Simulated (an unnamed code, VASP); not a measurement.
## Sb: VASP beside the unnamed code

The input INCAR:

```
PREC = Accurate
ENCUT = 500
EDIFF = 1E-7
ISMEAR = -1
SIGMA = 0.1
LREAL = F
LASPH = T
NELM = 120
ALGO = Normal
ISIF = 3
LWAVE = F
LCHARG = F
IBRION = 2
NSW = 60
EDIFFG = -0.005
GGA_COMPAT = F
NELMIN = 4
```

File KPOINTS:

```
regular mesh
0
Gamma
  10 10 10
```

The input POSCAR:

```
Sb
1.0
    0.0000000000      3.2710663102      3.2710663102
    3.2710663102      0.0000000000      3.2710663102
    3.2710663102      3.2710663102      0.0000000000
Sb
2
Direct
   -0.1250000000     -0.1250000000     -0.1250000000
    0.1250000000      0.1250000000      0.1250000000
```

Input for the unnamed code:

```yaml
crystal:
  lattice:
    - [0.0, 3.2710663102, 3.2710663102]
    - [3.2710663102, 0.0, 3.2710663102]
    - [3.2710663102, 3.2710663102, 0.0]
  atoms:
    - { symbol: Sb, position: [-0.125, -0.125, -0.125] }
    - { symbol: Sb, position: [0.125, 0.125, 0.125] }
kpoints:
  mp_grid: { grid: [10, 10, 10] }
scf:
  occupations: { method: fermi_dirac, width: 0.1 }
hamiltonian:
  xc: lda
  pseudopotentials: { kind: paw }
output:
  forces: true
  stress: true
relax:
  f_tol: 0.005
  max_steps: 40
  cell: {}
```

Alike in both runs: task relaxation of cell and atoms; functional LDA; k mesh 10 × 10 × 10; occupations fermi-dirac, width 0.1 eV; no spin polarisation.

|  | VASP | unnamed code |
| --- | --- | --- |
| version | VASP 6.6.1 | unnamed code |
| potentials or method | VASP PAW LDA potentials, release 64 (Sb_d_GW) | PAW with the unnamed code's default frozen-core files, scalar-relativistic |
| plane-wave cutoff (eV) | 500 | 420 |
| valence electrons in the cell | 30 | 30 |

```tsv
	VASP	unnamed code	unnamed code less VASP
relaxed volume (Å³/atom)	39.56	39.53	-0.032
relaxed length of the cell vector where the two differ most in proportion (Å)	4.819	4.817	-0.0013
```

LDA's correlation is that of Perdew and Zunger in VASP and of Perdew and Wang (1992) in the unnamed code.

Neither program's run includes spin-orbit coupling.

Time and hardware:

- unnamed code: 17 s of wall time on 1 thread of an Arm Neoverse V1, started by `dft run input.yaml --threads 1 --pin off --max-ram 2048MiB --backend cpu --events-out ev --progress --plain --runs-dir out`.

Each run was timed once on a shared host, so it is rough. The unnamed code's time covers its whole relaxation, of 5 steps. The unnamed code was a development build. These times show the scale of the cost.
